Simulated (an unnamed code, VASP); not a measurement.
**One calculation of TiB3, two programs**

Contents of INCAR:

```
ALGO = Normal
EDIFF = 1E-7
EDIFFG = -0.01
ENCUT = 600
GGA = PS
IBRION = 2
ISIF = 3
ISMEAR = 0
LASPH = T
LCHARG = F
LREAL = F
LWAVE = F
NELM = 100
NSW = 80
PREC = Accurate
SIGMA = 0.1
```

The input KPOINTS:

```
k-points
0
Gamma
  20 20 20
```

POSCAR

```
TiB3
1.0
   -1.5126522006      1.5126522006      3.5799159146
    1.5126522006     -1.5126522006      3.5799159146
    1.5126522006      1.5126522006     -3.5799159146
Ti B
1 3
Direct
    0.0000000000      0.0000000000      0.0000000000
    0.5000000000      0.5000000000      0.0000000000
    0.7500000000      0.2500000000      0.5000000000
    0.2500000000      0.7500000000      0.5000000000
```

Input for the unnamed code:

```yaml
crystal:
  lattice:
    - [-1.5126522006, 1.5126522006, 3.5799159146]
    - [1.5126522006, -1.5126522006, 3.5799159146]
    - [1.5126522006, 1.5126522006, -3.5799159146]
  atoms:
    - { symbol: Ti, position: [0.0, 0.0, 0.0] }
    - { symbol: B, position: [0.5, 0.5, 0.0] }
    - { symbol: B, position: [0.75, 0.25, 0.5] }
    - { symbol: B, position: [0.25, 0.75, 0.5] }
basis:
  ecutwfc: 420
kpoints:
  mp_grid: { grid: [20, 20, 20] }
hamiltonian:
  xc: pbesol
scf:
  occupations: { method: gaussian, width: 0.1 }
output:
  forces: true
  stress: true
  eigenvalues: true
relax:
  adjacent_minimum: "off"
  f_tol: 0.01
  max_steps: 60
  cell: { stress_tol: 0.1 }
```

Alike in both runs: task relaxation of cell and atoms; functional PBEsol; k mesh 20 × 20 × 20; occupations gaussian, width 0.1 eV; no spin polarisation.

|  | VASP | unnamed code |
| --- | --- | --- |
| version | VASP 6.6.1 | unnamed code |
| potentials or method | VASP PAW PBE potentials, release 64 (Ti_sv, B) | scalar-relativistic, plane waves, PAW |
| plane-wave cutoff (eV) | 600 | 420 |
| valence electrons in the cell | 21 | 21 |

```csv
,VASP,unnamed code,unnamed code less VASP
"gap on the k mesh at the Fermi level, each at its own relaxed structure (eV)",none,none,-
relaxed volume (Å³/atom),8.19,8.19,-0.004
relaxed length of the cell vector where the two differ most in proportion (Å),4.179,4.178,-0.0009
```

VASP's potentials were made for PBE, not for PBEsol. A gap of «none» marks a metal or a gap that the smearing closes.

Run times:

- unnamed code: 37 s of wall time on 1 thread of an Intel Xeon 6975P-C (Granite Rapids), started by `dft run input.yaml --threads 1 --pin off --max-ram 2560MiB --backend cpu --events-out ev --progress --plain --runs-dir out`.

Each run was timed once on a shared host, so it is rough. The unnamed code's time covers its whole relaxation, of 4 steps. The unnamed code was a development build.
